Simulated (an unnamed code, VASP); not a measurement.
**SnH3Au: VASP beside the unnamed code**

Contents of INCAR:

```
ALGO = Normal
EDIFF = 1E-6
ENCUT = 500
GGA = PS
GGA_COMPAT = False
ISIF = 2
ISMEAR = 0
LASPH = True
LCHARG = False
LREAL = False
LWAVE = False
NBANDS = 22
NELM = 120
PREC = Accurate
SIGMA = 0.05
```

Contents of KPOINTS:

```
k-points
0
Gamma
  4 4 4
```

Contents of POSCAR:

```
SnH3Au
1.0
    4.4239303766      0.0000000000      0.0000000000
    0.0000000000      4.4239303766      0.0000000000
    0.0000000000      0.0000000000      4.4239303766
Au Sn H
1 1 3
Direct
    0.0000000000      0.0000000000      0.0000000000
    0.5000000000      0.5000000000      0.5000000000
    0.5000000000      0.5000000000      0.0000000000
    0.5000000000      0.0000000000      0.5000000000
    0.0000000000      0.5000000000      0.5000000000
```

Input for the unnamed code:

```yaml
crystal:
  lattice:
    - [4.4239303766, 0.0, 0.0]
    - [0.0, 4.4239303766, 0.0]
    - [0.0, 0.0, 4.4239303766]
  atoms:
    - { symbol: Au, position: [0.0, 0.0, 0.0] }
    - { symbol: Sn, position: [0.5, 0.5, 0.5] }
    - { symbol: H, position: [0.5, 0.5, 0.0] }
    - { symbol: H, position: [0.5, 0.0, 0.5] }
    - { symbol: H, position: [0.0, 0.5, 0.5] }
basis:
  ecutwfc: 420
kpoints:
  mp_grid: { grid: [4, 4, 4] }
hamiltonian:
  xc: pbesol
scf:
  occupations: { method: gaussian, width: 0.05 }
output:
  forces: true
  stress: true
  eigenvalues: true
```

Alike in both runs: task single point; functional PBEsol; k mesh 4 × 4 × 4; occupations gaussian, width 0.05 eV; no spin polarisation.

|  | VASP | unnamed code |
| --- | --- | --- |
| version | VASP 6.6.1 | unnamed code |
| potentials or method | VASP PAW PBE potentials, release 64 (Au, Sn_d, H) | scalar-relativistic, plane waves, PAW |
| plane-wave cutoff (eV) | 500 | 420 |
| valence electrons in the cell | 28 | 36 |

VASP gave:

```
gap on the k mesh at the Fermi level (eV) : none
pressure (GPa)                            : -10.3
```

Question: What did the unnamed code give for the same quantities?

Answer: gap on the k mesh at the Fermi level (eV): none; pressure (GPa): -10.2.

VASP's potentials were made for PBE, not for PBEsol. A gap of «none» marks a metal or a gap that the smearing closes. VASP's potentials hold 28 valence electrons a cell and the unnamed code's 36, so a difference there can come from the potentials and not from the codes.

Neither program's run includes spin-orbit coupling.

How long it took:

|  | VASP | unnamed code |
| --- | --- | --- |
| wall time | not given | 3.1 s |
| run on | 1 core | 1 thread |
| processor | Intel Xeon Platinum 8259CL (Skylake/Cascade Lake) | Arm Neoverse N1 |
| launch command | `mpirun -np 1 vasp_std > vasp.out` | `dft run input.yaml --threads 1 --pin off --max-ram 1228MiB --backend cpu --events-out ev --progress --plain --runs-dir out` |

Each run was timed once on a shared host, so it is rough. A run may also have computed things that aren't shown. The unnamed code was a development build.
